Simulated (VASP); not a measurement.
The system is Bi.

```
CELL_PARAMETERS angstrom
0.00000 2.51984 2.51984
2.51984 0.00000 2.51984
2.51984 2.51984 0.00000
ATOMIC_POSITIONS crystal
Bi 0.00000 0.00000 0.00000
```

This isn't the form of Bi at room conditions, which is rhombohedral.

| Item | Value |
| --- | --- |
| Program | VASP 6.6.1 |
| Task | relaxation of cell and atoms |
| Functional | PBEsol |
| Potentials or basis | VASP PAW PBE potentials, release 64 (Bi_d) |
| Cutoff | 500 eV |
| k mesh | 15 × 15 × 15 |
| Occupations | fermi-dirac, width 0.1 eV |
| Spin | no spin polarisation |

At the start: pressure -3.2 GPa; volume 32.00 Å³/atom.

Q: How do energy, volume and symmetry change on relaxing?

A: Over 3 steps the energy falls by 19.9 meV/atom and the volume is 30.09 Å³/atom (-6.0 %); space group Fm-3m (No. 225, to 0.1 Å) before and after.

The path:
```
step  energy change (eV)  largest force (eV/Å)  pressure (GPa)  volume (Å³)
   1              0.0000                0.0000           -3.15        32.00
   2             -0.0144                0.0000            1.99        29.17
   3             -0.0199                0.0000           -0.01        30.09
```

Final structure:
```yaml
crystal:
  lattice:
    - [0.00000, 2.46874, 2.46874]
    - [2.46874, 0.00000, 2.46874]
    - [2.46874, 2.46874, 0.00000]
  atoms:
    - { symbol: Bi, position: [0.00000, 0.00000, 0.00000] }
```

Caveat: the PAW data sets were made with another functional, which shifts forces and pressure a little.

The PBEsol cell relaxation behind this took 96 s of wall time on one MPI rank of Intel Xeon 8481C. Launch command: `mpirun -np 1 vasp_std > vasp.out`. The host was shared, so the time is rough.
